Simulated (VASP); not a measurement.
Ge3Pd:

```
Pd Ge
1.0
     4.52000    0.00000    0.00000
     0.00000    4.52000    0.00000
     0.00000    0.00000    4.52000
Pd Ge
1 3
Cartesian
  0.0000 0.0000 0.0000
  2.2600 0.0000 0.0000
  0.0000 0.0000 2.2600
  0.0000 2.2600 0.0000
```

```yaml
Program: VASP 6.6.1
Task: relaxation of cell and atoms
Functional: PBEsol
Potentials_or_basis: VASP PAW PBE potentials, release 64 (Pd, Ge_d)
Cutoff: 500 eV
k_mesh: 10 × 10 × 10
Occupations: fermi-dirac, width 0.1 eV
Spin: no spin polarisation
```

At the start: pressure 18.7 GPa; volume 23.09 Å³/atom.

How do energy, volume and symmetry change on relaxing?

Over 3 steps the energy falls by 252.6 meV/atom and the volume is 28.37 Å³/atom (+22.9 %); space group Pm-3m (No. 221, to 0.1 Å) before and after.

Step by step:
```tsv
step	energy change (eV)	largest force (eV/Å)	pressure (GPa)	volume (Å³)
1	0.0000	0.0000	18.68	92.35
2	-0.5474	0.0000	-6.40	133.19
3	-1.0103	0.0000	-0.08	113.47
```

Final structure:
```xyz
4
Lattice="4.8414 0.0000 0.0000 0.0000 4.8414 0.0000 0.0000 0.0000 4.8414" Properties=species:S:1:pos:R:3 pbc="T T T"
Pd    0.0000    0.0000    0.0000
Ge    2.4207    0.0000    0.0000
Ge    0.0000    0.0000    2.4207
Ge    0.0000    2.4207    0.0000
```

Caveat: the volume moved by over 15 % at a fixed basis, so the end points are rough; the PAW data sets were made with another functional, which shifts forces and pressure a little.

Time and hardware: the PBEsol cell relaxation behind this (4 atoms in its input) took 7.2 min of wall time on one MPI rank of virtual AMD Turin. Launch command: `mpirun -np 1 vasp_std > vasp.out`. The host was shared with other jobs.
